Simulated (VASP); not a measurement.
CdSe, 2 atoms in the cell. It takes space group I-4m2 (No. 119, tetragonal). Conventional cell: a = 4.252 Å, b = 4.252 Å, c = 6.305 Å, α = 90.00°, β = 90.00°, γ = 90.00°. Within 3.5 Å of Cd (site symmetry -4m2) lie 4 Se at 2.65 Å. Se (site symmetry -4m2) has 4 Cd at 2.65 Å within 3.5 Å. 

| Property | Result |
| --- | --- |
| Program | VASP 6.6.1 |
| Task | G0W0 quasiparticle levels |
| Functional | PBE |
| Potentials or basis | VASP PAW PBE potentials, release 64 (Cd_GW, Se_GW) |
| Cutoff | 500 eV |
| k mesh | 4 × 4 × 4 |
| Occupations | gaussian, width 0.01 eV |
| Spin | no spin polarisation |
| Dipole correction | no |
| GW scheme | G0W0 |
| GW iterations | 1 |
| Cutoff of the response function | 150 |
| Frequency points | 96 |
| Empty bands | 237 |
| Further INCAR settings | ALGO = EVGW0; EDIFF = 1e-08; NBANDS = 246 |

Potentials or basis: VASP PAW PBE potentials, release 64 (Cd_GW, Se_GW).

The run is started by

```sh
$ cat potpaw_PBE.64/Cd_GW/POTCAR potpaw_PBE.64/Se_GW/POTCAR > POTCAR
$ cp INCAR.step1 INCAR
$ mpirun -np 1 vasp_std > vasp.out
$ cp INCAR.step2 INCAR
$ mpirun -np 1 vasp_std > vasp.out
$ cp INCAR.step3 INCAR
$ mpirun -np 1 vasp_std > vasp.out
```

Hardware: 1 thread of AMD EPYC 9R45 96-Core Processor (Zen 5) (shared host).

Task: Estimate the wall time of this run.

Result: It took 9.3 min on 1 thread of AMD EPYC 9R45 96-Core Processor (Zen 5), on a shared host, peak memory 0.8 GiB. Counts: k points 13.
